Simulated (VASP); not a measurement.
# Ba (Pm-3m) in VASP: notebook

Runs on Ba. Level: PBE. Tasks: single point.

All numbers are computed with VASP 6.6.1; they aren't measurements. Logs are shortened: lines on timing, memory, paths and dates and some standing lists are left out, and cuts for length are marked.

### 1 The cell of the first run

The structure is cubic, space group Pm-3m (No. 221). Conventional cell: a = 3.883 Å, b = 3.883 Å, c = 3.883 Å, α = 90.00°, β = 90.00°, γ = 90.00°. Ba (site symmetry m-3m) has 6 Ba at 3.88 Å within 5.1 Å.

This isn't the form of Ba at room conditions, which is bcc.

### 2 Single point, PBE (58.56 Å³/atom)

INCAR

```
  ALGO = Normal
  EDIFF = 1E-6
  ENCUT = 520
  GGA = PE
  ISIF = 2
  ISMEAR = -1
  LASPH = T
  LCHARG = T
  LELF = T
  LREAL = F
  LVHAR = T
  LWAVE = F
  NBANDS = 11
  NELM = 80
  PREC = Accurate
  SIGMA = 0.05
```

KPOINTS

```
k-points
0
Gamma
  13 13 13
```

POSCAR

```
Ba
1.0
    3.8832030300      0.0000000000      0.0000000000
    0.0000000000      3.8832030300      0.0000000000
    0.0000000000      0.0000000000      3.8832030300
Ba
1
Direct
    0.0000000000      0.0000000000      0.0000000000
```

Potentials or basis: VASP PAW PBE potentials, release 64 (Ba_sv).

Command:

```sh
> cat potpaw_PBE.64/Ba_sv/POTCAR > POTCAR
> mpirun -np 1 vasp_std > vasp.out
```

OUTCAR:

```text
EDIFF = 1E-6
   ENCUT = 520
   GGA = PE
   ISIF = 2
   ISMEAR = -1
   LASPH = T
   LREAL = F
   NELM = 80
   PREC = Accurate

 ion  position               nearest neighbor table
   1  0.000  0.000  0.000-

  LATTYP: Found a simple cubic cell.
 ALAT       =     3.8832030300

  Lattice vectors:

 A1 = (   3.8832030300,   0.0000000000,   0.0000000000)
 A2 = (   0.0000000000,   3.8832030300,   0.0000000000)
 A3 = (   0.0000000000,   0.0000000000,   3.8832030300)

Analysis of symmetry for initial positions (statically):
=====================================================================
 Subroutine PRICEL returns:
 Original cell was already a primitive cell.

 Routine SETGRP: Setting up the symmetry group for a
 simple cubic supercell.

 Subroutine GETGRP returns: Found 48 space group operations
 (whereof 48 operations were pure point group operations)
 out of a pool of 48 trial point group operations.

The static configuration has the point symmetry O_h .

Analysis of symmetry for dynamics (positions and initial velocities):
=====================================================================
 Subroutine PRICEL returns:
 Original cell was already a primitive cell.

 Routine SETGRP: Setting up the symmetry group for a
 simple cubic supercell.

 Subroutine GETGRP returns: Found 48 space group operations
 (whereof 48 operations were pure point group operations)
 out of a pool of 48 trial point group operations.

The dynamic configuration has the point symmetry O_h .

 Subroutine INISYM returns: Found 48 space group operations
 (whereof 48 operations are pure point group operations),
 and found     1 'primitive' translations

----------------------------------------------------------------------------------------

                                     Primitive cell

  volume of cell :      58.5559

  direct lattice vectors                    reciprocal lattice vectors
     3.883203030  0.000000000  0.000000000     0.257519371  0.000000000  0.000000000
     0.000000000  3.883203030  0.000000000     0.000000000  0.257519371  0.000000000
     0.000000000  0.000000000  3.883203030     0.000000000  0.000000000  0.257519371

  length of vectors
     3.883203030  3.883203030  3.883203030     0.257519371  0.257519371  0.257519371

  position of ions in fractional coordinates (direct lattice)
     0.000000000  0.000000000  0.000000000

  ion indices of the primitive-cell ions
   primitive index   ion index
                 1           1

----------------------------------------------------------------------------------------

 KPOINTS: k-points

Automatic generation of k-mesh.
 Grid dimensions read from file:
 generate k-points for:   13   13   13

 Generating k-lattice:

  Cartesian coordinates                     Fractional coordinates (reciprocal lattice)
     0.019809182  0.000000000  0.000000000     0.076923077  0.000000000  0.000000000
     0.000000000  0.019809182  0.000000000     0.000000000  0.076923077  0.000000000
     0.000000000  0.000000000  0.019809182     0.000000000  0.000000000  0.076923077

  Length of vectors
     0.019809182  0.019809182  0.019809182

  Shift w.r.t. Gamma in fractional coordinates (k-lattice)
     0.000000000  0.000000000  0.000000000

 Subroutine IBZKPT returns following result:
 ===========================================

 Found     84 irreducible k-points:

 Following reciprocal coordinates:
            Coordinates               Weight
  0.000000  0.000000  0.000000      1.000000
  0.076923  0.000000  0.000000      6.000000
  0.153846  0.000000  0.000000      6.000000
  0.230769  0.000000  0.000000      6.000000
  0.307692  0.000000  0.000000      6.000000
  0.384615  0.000000  0.000000      6.000000
[... 16 lines left out ...]
  0.307692  0.307692  0.000000     12.000000
  0.384615  0.307692  0.000000     24.000000
 [... further k-points ...]
   k-points           NKPTS =     84   k-points in BZ     NKDIM =     84   number of bands    NBANDS=     11
   number of dos      NEDOS =    301   number of ions     NIONS =      1
   total plane-waves  NPLWV =  27000
   dimension x,y,z NGX =    30 NGY =   30 NGZ =   30
   dimension x,y,z NGXF=    60 NGYF=   60 NGZF=   60
   ions per type =               1
   NGX,Y,Z   is equivalent  to a cutoff of  12.84, 12.84, 12.84 a.u.
   NGXF,Y,Z  is equivalent  to a cutoff of  25.69, 25.69, 25.69 a.u.
 SYSTEM =  unknown system
   PREC   = accura    normal or accurate (medium, high low for compatibility)
   ISTART =      0    job   : 0-new  1-cont  2-samecut
   ICHARG =      2    charge: 1-file 2-atom 10-const
   ISPIN  =      1    spin polarized calculation?
   LNONCOLLINEAR =      F non collinear calculations
   LSORBIT =      F    spin-orbit coupling
   LASPH  =      T    aspherical Exc in radial PAW
   ENCUT  =  520.0 eV  38.22 Ry    6.18 a.u.   7.22  7.22  7.22*2*pi/ulx,y,z
   NELM   =     80;   NELMIN=  2; NELMDL= -5     # of ELM steps
   EDIFF  = 0.1E-05   stopping-criterion for ELM
   LREAL  =      F    real-space projection
   EDIFFG = 0.1E-04   stopping-criterion for IOM
   NSW    =      0    number of steps for IOM
   IBRION =     -1    ionic relax: 0-MD 1-quasi-New 2-CG
   NFREE  =      0    steps in history (QN), initial steepest desc. (CG)
   ISIF   =      2    stress and relaxation
   ISYM   =      2    0-nonsym 1-usesym 2-fastsym
   POTIM  = 0.5000    time-step for ionic-motion
   TEBEG  =    0.0;   TEEND  =   0.0 temperature during run
   PSTRESS=    0.0 pullay stress
   NELECT =      10.0000    total number of electrons
   NUPDOWN=      -1.0000    fix difference up-down
   EMIN   =  10.00;   EMAX   =-10.00  energy-range for DOS
   EFERMI =   0.00;   METHOD = LEGACY
   ISMEAR =    -1;   SIGMA  =   0.05  broadening in eV -4-tet -1-fermi 0-gaus
   EFERMI_NEDOS =   21; number of points for ismear=-14 and -15
   IALGO  =     38    algorithm
   IMIX   =      4    mixing-type and parameters
     AMIX     =   0.40;   BMIX     =  1.00
     AMIX_MAG =   1.60;   BMIX_MAG =  1.00
  volume/ion in A,a.u.               =      58.56       395.15
  Fermi-wavevector in a.u.,A,eV,Ry     =   0.908276  1.716394 11.224346  0.824966
  Thomas-Fermi vector in A             =   2.032184
   LORBIT       =      0    0 simple, 1 ext, 2 COOP (PROOUT), +10 PAW based schemes
   GGA     = PE    functional components
   LHFCALC =     F    Hartree Fock is set to
   AEXX    =    0.0000 exact exchange contribution
   IVDW    =     0    specifies the selected vdW correction
   LEPSILON=     F    determine dielectric tensor
   LRPA    =     F    only Hartree local field effects (RPA)
 non-spin polarized calculation
  energy-cutoff  :      520.00
  volume of cell :       58.56
 maximum number of plane-waves:      1596
 NGX is ok and might be reduce to    30
   NGX = 15   NGY = 15   NGZ = 15

 number of electron      10.0000002 magnetization

 Free energy of the ion-electron system (eV)
  ---------------------------------------------------
  ext. energy  EPLUGINS =         0.00000000
  ---------------------------------------------------
  free energy    TOTEN  =        -1.59512357 eV

  energy without entropy =       -1.59036007  energy(sigma->0) =       -1.59274182

 E-fermi :   1.8139     XC(G=0):  -7.6309

 val. band max:        1.8093035084   @ k =   0.4615   0.1538   0.1538
 cond. band min:       1.8349940625   @ k =   0.0000   0.0000   0.0000
 fundamental gap:      0.0256905541
 Fermi energy:         1.8139314019

 k-point     1 :       0.0000    0.0000    0.0000
  band No.  band energies     occupation
      1     -27.2886      2.00000
      2     -12.0751      2.00000
      3     -12.0751      2.00000
      4     -12.0751      2.00000
      5      -0.7628      2.00000
      6       1.8350      0.79243
      7       1.8350      0.79243
      8       6.9256      0.00000
      9       6.9256      0.00000
     10       6.9256      0.00000
     11       9.7166      0.00000

 k-point     2 :       0.0769    0.0000    0.0000
  band No.  band energies     occupation
      1     -27.2846      2.00000
      2     -12.1269      2.00000
      3     -12.0707      2.00000
      4     -12.0707      2.00000
      5      -0.6678      2.00000
      6       1.8642      0.53538
      7       1.9364      0.15891
      8       6.6680      0.00000
      9       6.6680      0.00000
     10       6.9406      0.00000
     11       9.2880      0.00000

 k-point     3 :       0.1538    0.0000    0.0000
  band No.  band energies     occupation
      1     -27.2733      2.00000
      2     -12.2667      2.00000
      3     -12.0585      2.00000
      4     -12.0585      2.00000
      5      -0.4069      2.00000
      6       1.9480      0.12816
      7       2.2211      0.00058
      8       6.1222      0.00000
      9       6.1222      0.00000
     10       6.9828      0.00000
     11       8.5100      0.00000

 k-point     4 :       0.2308    0.0000    0.0000
  band No.  band energies     occupation
      1     -27.2573      2.00000
      2     -12.4554      2.00000
      3     -12.0413      2.00000
      4     -12.0413      2.00000
      5      -0.0347      2.00000
      6       2.0736      0.01104
      7       2.6036      0.00000
      8       5.5522      0.00000
      9       5.5522      0.00000
     10       7.0438      0.00000
     11       7.8779      0.00000

 k-point     5 :       0.3077    0.0000    0.0000
  band No.  band energies     occupation
      1     -27.2402      2.00000
      2     -12.6460      2.00000
      3     -12.0228      2.00000
      4     -12.0228      2.00000
      5       0.3920      2.00000
      6       2.2184      0.00061
      7       2.8921      0.00000
      8       5.0728      0.00000
      9       5.0728      0.00000
     10       7.1108      0.00000
     11       7.6826      0.00000

 k-point     6 :       0.3846    0.0000    0.0000
  band No.  band energies     occupation
      1     -27.2260      2.00000
      2     -12.7974      2.00000
      3     -12.0074      2.00000
      4     -12.0074      2.00000
      5       0.8153      2.00000
      6       2.3492      0.00004
      7       2.9083      0.00000
      8       4.7339      0.00000
      9       4.7339      0.00000
     10       7.1682      0.00000
     11       8.0868      0.00000

 k-point     7 :       0.4615    0.0000    0.0000
  band No.  band energies     occupation
      1     -27.2179      2.00000
      2     -12.8805      2.00000
      3     -11.9986      2.00000
      4     -11.9986      2.00000
      5       1.1248      2.00000
      6       2.4284      0.00001
      7       2.7637      0.00000
      8       4.5594      0.00000
      9       4.5594      0.00000
     10       7.2014      0.00000
     11       8.8207      0.00000

 k-point     8 :       0.0769    0.0769    0.0000
  band No.  band energies     occupation
      1     -27.2805      2.00000
      2     -12.1258      2.00000
      3     -12.1189      2.00000
      4     -12.0663      2.00000
      5      -0.5730      2.00000
      6       1.9292      0.18126
      7       2.0020      0.04545
      8       6.3936      0.00000
      9       6.6062      0.00000
     10       6.7737      0.00000
     11       9.5348      0.00000
[... 141 lines left out ...]
 k-point    19 :       0.2308    0.2308    0.0000
  band No.  band energies     occupation
      1     -27.2264      2.00000
      2     -12.4259      2.00000
      3     -12.3978      2.00000
      4     -12.0083      2.00000
      5       0.6291      2.00000
      6       2.4156      0.00001
      7       3.2056      0.00000
      8       4.3016      0.00000
      9       5.5752      0.00000
     10       5.9477      0.00000
     11       8.8115      0.00000

 k-point    20 :       0.3077    0.2308    0.0000
  band No.  band energies     occupation
      1     -27.2095      2.00000
      2     -12.5990      2.00000
      3     -12.3873      2.00000
      4     -11.9903      2.00000
      5       0.9777      2.00000
      6       2.3660      0.00003
      7       3.4483      0.00000
      8       4.3380      0.00000
      9       5.2467      0.00000
     10       5.9130      0.00000
     11       8.4338      0.00000

 k-point    21 :       0.3846    0.2308    0.0000
  band No.  band energies     occupation
      1     -27.1955      2.00000
      2     -12.7467      2.00000
      3     -12.3679      2.00000
      4     -11.9753      2.00000
      5       1.3111      1.99991
      6       2.1900      0.00108
      7       3.4389      0.00000
      8       4.7191      0.00000
      9       4.9359      0.00000
     10       5.9808      0.00000
     11       8.3979      0.00000

 k-point    22 :       0.4615    0.2308    0.0000
  band No.  band energies     occupation
      1     -27.1875      2.00000
      2     -12.8279      2.00000
      3     -12.3568      2.00000
      4     -11.9667      2.00000
      5       1.5951      1.97517
      6       1.9668      0.08975
      7       3.4344      0.00000
      8       4.7695      0.00000
      9       4.9165      0.00000
     10       6.0279      0.00000
     11       8.7101      0.00000

 k-point    23 :       0.3077    0.3077    0.0000
  band No.  band energies     occupation
      1     -27.1928      2.00000
      2     -12.5839      2.00000
      3     -12.5602      2.00000
      4     -11.9726      2.00000
      5       1.1826      1.99999
      6       2.2143      0.00067
      7       4.0647      0.00000
      8       4.3185      0.00000
      9       5.2723      0.00000
     10       5.5394      0.00000
     11       8.4551      0.00000

 k-point    24 :       0.3846    0.3077    0.0000
  band No.  band energies     occupation
      1     -27.1788      2.00000
      2     -12.7188      2.00000
      3     -12.5496      2.00000
      4     -11.9577      2.00000
      5       1.2534      1.99997
      6       2.1624      0.00188
      7       4.1903      0.00000
      8       4.8005      0.00000
      9       5.0530      0.00000
     10       5.5280      0.00000
     11       8.3873      0.00000

 [... further k-points ...]
[... 5 lines left out ...]
  --------------------------------------------------------------------------------------
  -------------------------------------------------------------------------------------
  Total        0.2073066      0.2073066      0.2073066      0.0000000     -0.0000000     -0.0000000
  in kB        5.6722257      5.6722257      5.6722257      0.0000000     -0.0000000     -0.0000000
  external PRESSURE =       5.6722257 kB  Pullay stress =       0.0000000 kB

 VOLUME and BASIS-vectors are now :
 -----------------------------------------------------------------------------
  energy-cutoff  :      520.00
  volume of cell :       58.56
      direct lattice vectors                 reciprocal lattice vectors
     3.883203030  0.000000000  0.000000000     0.257519371  0.000000000  0.000000000
     0.000000000  3.883203030  0.000000000     0.000000000  0.257519371  0.000000000
     0.000000000  0.000000000  3.883203030     0.000000000  0.000000000  0.257519371

 POSITION                                       TOTAL-FORCE (eV/Angst)
 -----------------------------------------------------------------------------------
      0.00000      0.00000      0.00000         0.000000      0.000000      0.000000
 -----------------------------------------------------------------------------------
    total drift:                                0.000000      0.000000     -0.000000

  FREE ENERGIE OF THE ION-ELECTRON SYSTEM (eV)
  ---------------------------------------------------
  free  energy   TOTEN  =        -1.5951235668 eV

  energy  without entropy=       -1.5903600740  energy(sigma->0) =       -1.59274182
```

Run time: 38 s. Hardware: 1 thread of Intel Xeon Platinum 8259CL at 2.50GHz (Skylake/Cascade Lake), shared host; peak memory 0.2 GiB.

What came out:

```
Free energy            : -1.5951 eV
Pressure               : 0.6 GPa
Band gap on the k mesh : zero (bands 5 and 6 overlap by 0.03 eV)
```

Caveat: spin-orbit coupling is left out, which moves the levels of the heavy elements.

### 3 Single point, PBE (60.10 Å³/atom)

This run uses another cell than the first one, of 60.10 Å³/atom.

INCAR

```
SYSTEM = Ba
PREC = Accurate
ENCUT = 520
EDIFF = 1E-6
ISMEAR = -1
SIGMA = 0.05
LREAL = .FALSE.
LASPH = .TRUE.
NELM = 80
ALGO = Normal
ISIF = 2
LWAVE = .FALSE.
LCHARG = .TRUE.
GGA = PE
LELF = .TRUE.
LVHAR = .TRUE.
NBANDS = 11
```

KPOINTS

```
Automatic mesh
0
G
  13 13 13
  0 0 0
```

POSCAR

```
Ba
1.0
    3.9169717078      0.0000000000      0.0000000000
    0.0000000000      3.9169717078      0.0000000000
    0.0000000000      0.0000000000      3.9169717078
Ba
1
Direct
    0.0000000000      0.0000000000      0.0000000000
```

Potentials or basis: VASP PAW PBE potentials, release 64 (Ba_sv).

Command:

```sh
> cat potpaw_PBE.64/Ba_sv/POTCAR > POTCAR
> mpirun -np 1 vasp_std > vasp.out
```

It took 36 s on 1 thread of Intel Xeon Platinum 8259CL at 2.50GHz (Skylake/Cascade Lake), shared host; peak memory 0.2 GiB.

It converged, with:

```yaml
Free_energy: -1.5994 eV
Pressure: 0.3 GPa
```

Levels at points of the mesh, in eV from the Fermi level:
```tsv
k point	band 1	band 2	band 3	band 4	band 5	band 6	band 7	band 8	band 9	band 10
(0.00, 0.00, 0.00)	-29.13	-13.94	-13.94	-13.94	-2.58	0.04	0.04	4.98	4.98	4.98
```

Caveat: spin-orbit coupling is left out, which moves the levels of the heavy elements.

### 4 Single point, PBE

This run uses another cell than the first one, of 61.64 Å³/atom.

INCAR

```
SYSTEM = Ba
  PREC = Accurate
  ENCUT = 520
  EDIFF = 1E-7
  ISMEAR = -1
  SIGMA = 0.05
  LREAL = .FALSE.
  LASPH = .TRUE.
  NELM = 80
  ALGO = Normal
  ISIF = 2
  LWAVE = .FALSE.
  LCHARG = .FALSE.
  GGA = PE
  NBANDS = 11
```

KPOINTS

```
regular mesh
0
G
  13 13 13
  0 0 0
```

POSCAR

```
Ba
1.0
    3.9501679661      0.0000000000      0.0000000000
    0.0000000000      3.9501679661      0.0000000000
    0.0000000000      0.0000000000      3.9501679661
Ba
1
Direct
    0.0000000000      0.0000000000      0.0000000000
```

Command:

```sh
> cat potpaw_PBE.64/Ba_sv/POTCAR > POTCAR
> mpirun -np 1 vasp_std > vasp.out
```

It took 41 s on 1 thread of Intel Xeon Platinum 8259CL at 2.50GHz (Skylake/Cascade Lake), shared host; peak memory 0.2 GiB.

Results (log left out):

- Free energy: -1.6015 eV
- Pressure: 0.1 GPa

Levels at points of the mesh, in eV from the Fermi level:
| k point | band 2 | band 3 | band 4 | band 5 | band 6 | band 7 | band 8 | band 9 |
| --- | --- | --- | --- | --- | --- | --- | --- | --- |
| (0.00, 0.00, 0.00) | -14.00 | -14.00 | -14.00 | -2.57 | 0.05 | 0.05 | 4.86 | 4.86 |

Caveat: spin-orbit coupling is left out, which moves the levels of the heavy elements.

### 5 Single point, PBE (63.18 Å³/atom)

This run uses another cell than the first one, of 63.18 Å³/atom.

INCAR

```
PREC = Accurate
ENCUT = 520
EDIFF = 1E-6
ISMEAR = -1
SIGMA = 0.05
LREAL = False
LASPH = True
NELM = 100
ALGO = Normal
ISIF = 2
LWAVE = False
LCHARG = False
GGA = PE
NBANDS = 11
```

KPOINTS

```
regular mesh
0
Gamma
  13 13 13
```

POSCAR

```
Ba
1.0
    3.9828154628      0.0000000000      0.0000000000
    0.0000000000      3.9828154628      0.0000000000
    0.0000000000      0.0000000000      3.9828154628
Ba
1
Direct
    0.0000000000      0.0000000000      0.0000000000
```

Command:

```sh
> cat potpaw_PBE.64/Ba_sv/POTCAR > POTCAR
> mpirun -np 1 vasp_std > vasp.out
```

Wall time 35 s (1 thread of Intel Xeon Platinum 8259CL at 2.50GHz (Skylake/Cascade Lake), shared host); peak memory 0.2 GiB.

It converged, with:

| Quantity | Value |
| --- | --- |
| Free energy | -1.6017 eV |
| Pressure | -0.1 GPa |

Levels at points of the mesh, in eV from the Fermi level:
| k point | band 2 | band 3 | band 4 | band 5 | band 6 | band 7 | band 8 | band 9 |
| --- | --- | --- | --- | --- | --- | --- | --- | --- |
| (0.00, 0.00, 0.00) | -14.05 | -14.05 | -14.05 | -2.57 | 0.06 | 0.06 | 4.74 | 4.74 |

Caveat: spin-orbit coupling is left out, which moves the levels of the heavy elements.

### 6 Summary

```tsv
cell	pressure (GPa)
a = 3.883 Å, 1 atom	0.6
a = 3.917 Å, 1 atom	0.3
a = 3.950 Å, 1 atom	0.1
a = 3.983 Å, 1 atom	-0.1
```

Alike in all rows: task single point; level PBE; potentials or basis VASP PAW PBE potentials, release 64 (Ba_sv); no spin polarisation; k mesh 13 × 13 × 13; cutoff (eV) 520; smearing fermi-dirac 0.05 eV.

Caveats: spin-orbit coupling is left out, which moves the levels of the heavy elements.

Total energies depend on the potentials used, so only differences within one code and one set of settings carry meaning.
